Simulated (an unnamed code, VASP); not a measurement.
# Cd3Pd in VASP and in the unnamed code

```
Cd Pd
1.0
     4.27564    0.02019    0.02597
     0.02019    4.17308    0.01342
     0.02597    0.01342    4.19403
Cd Pd
3 1
Direct
  0.97884 0.53772 0.51076
  0.49688 0.01853 0.53529
  0.48811 0.50657 0.96629
  0.95950 0.02006 0.99186
```

Alike in both runs: task single point; functional LDA; k mesh 4 × 4 × 4; no spin polarisation.

```csv
,VASP,unnamed code
version,VASP 6.6.1,unnamed code
potentials or method,"VASP PAW LDA potentials, release 64 (Cd, Pd), cutoff 520 eV","plane waves, PAW"
occupations,"methfessel-paxton of order 1, width 0.1 eV","cold, width 0.1 eV"
valence electrons in the cell,46,78
```

```csv
,VASP,unnamed code,unnamed code less VASP
pressure (GPa),-4.3,-5.2,-0.87
"traceless stress, the component that is largest in VASP (GPa)",-0.60,-0.53,+0.073
rms of the force components (eV/Å),0.544,0.510,-0.0343
```

LDA's correlation is that of Perdew and Zunger in VASP and of Perdew and Wang (1992) in the unnamed code. Atom by atom the forces differ by 0.035 eV/Å (rms over components). VASP's potentials hold 46 valence electrons a cell and the unnamed code's 78, so a difference there can come from the potentials and not from the codes. The unnamed code's warnings: stress scf threshold loose.

The k mesh is coarse, so the values compare programs but aren't converged.
